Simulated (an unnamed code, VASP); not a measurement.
CaOsC2: VASP beside the unnamed code

```
Ca Os C
1.0
     3.38520    0.00000    0.00000
    -1.69260    2.93167    0.00000
     0.00000    0.00000   11.75415
Ca Os C
2 2 4
Direct
  0.00000 0.00000 0.37715
  0.00000 0.00000 0.87715
  0.33333 0.66667 0.15831
  0.66667 0.33333 0.65831
  0.33333 0.66667 0.00622
  0.66667 0.33333 0.21038
  0.66667 0.33333 0.50622
  0.33333 0.66667 0.71038
```

Change from the starting cell: the structure that the rattled cell fell into.

Alike in both runs: functional PBE; k mesh 12 × 12 × 4; occupations gaussian, width 0.1 eV; no spin polarisation.

The unnamed code relaxed the structure, and its values are those at the end. VASP's run is a single point on that final structure, the one shown.

```csv
,VASP,unnamed code
version,VASP 6.6.1,unnamed code
potentials or method,"VASP PAW PBE potentials, release 64 (Ca_sv, Os, C)","scalar-relativistic, plane waves, PAW"
plane-wave cutoff (eV),520,420
valence electrons in the cell,52,68
```

|  | VASP | unnamed code | unnamed code less VASP |
| --- | --- | --- | --- |
| gap on the k mesh at the Fermi level (eV) | none | none | - |
| pressure (GPa) | 1.4 | 0.0 | -1.37 |
| rms of the force components (eV/Å) | 0.151 | 0.002 | -0.1497 |

A gap of «none» marks a metal or a gap that the smearing closes. The functional is the same, so the differences come from potentials, cutoffs and numerics. VASP's potentials hold 52 valence electrons a cell and the unnamed code's 68, so a difference there can come from the potentials and not from the codes.

Neither program's run includes spin-orbit coupling.

Cost of the runs:

- unnamed code: 290 s of wall time on 1 thread of an Intel Xeon at 2.5 GHz (Skylake/Cascade Lake), started by `dft run input.yaml --threads 1 --pin off --max-ram 2560MiB --backend cpu --events-out ev --progress --plain --runs-dir out`.

Each run was timed once on a shared host, so it is rough. The unnamed code's time covers its whole relaxation, of 6 steps. The unnamed code was a development build.
